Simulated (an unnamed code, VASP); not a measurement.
# Two plane-wave programs on Al16Si

```
Al Si
1.0
    -4.03893    4.03893    4.03893
     4.03893   -4.03893    4.03893
     4.03893    4.03893   -4.03893
Al Si
16 1
Direct
  0.00731 0.99555 0.01525
  0.99790 0.20274 0.71772
  0.00791 0.49822 0.51714
  0.99761 0.78657 0.30198
  0.23023 0.97823 0.75831
  0.26211 0.27686 0.49152
  0.18163 0.47421 0.21191
  0.31156 0.77968 0.03680
  0.49518 0.05365 0.53266
  0.48488 0.25807 0.23444
  0.49495 0.46895 0.94851
  0.48557 0.75667 0.73224
  0.77878 0.03585 0.24905
  0.71359 0.21893 0.00089
  0.87463 0.50016 0.88184
  0.61857 0.75613 0.36987
  0.74596 0.62636 0.62445
```

Alike in both runs: task single point; functional PBEsol; k mesh 3 × 3 × 3; occupations methfessel-paxton of order 1, width 0.1 eV; no spin polarisation.

```csv
,VASP,unnamed code
version,VASP 6.6.1,unnamed code
potentials or method,"VASP PAW PBE potentials, release 64 (Al, Si)",plane-wave PAW DFT
plane-wave cutoff (eV),400,420
valence electrons in the cell,52,52
```

|  | VASP | unnamed code | unnamed code less VASP |
| --- | --- | --- | --- |
| rms of the force components (eV/Å) | 0.007 | 0.007 | -0.0002 |

VASP's potentials were made for PBE, not for PBEsol, and the unnamed code warns of the same on its side. Atom by atom the forces differ by 0.001 eV/Å (rms over components).

The k mesh is coarse, so the values compare programs but aren't converged.

Time and hardware:

- unnamed code: 2.5 s of wall time on 8 threads of an Intel Xeon Platinum 8375C (Ice Lake), started by `dft run input.yaml --threads 8 --pin off --max-ram 19783MiB --backend cpu --events-out ev --progress --plain --runs-dir out`.

Each time is that of a single run on a shared host, so it is rough. A run may also have computed things that aren't shown. The unnamed code was a development build.
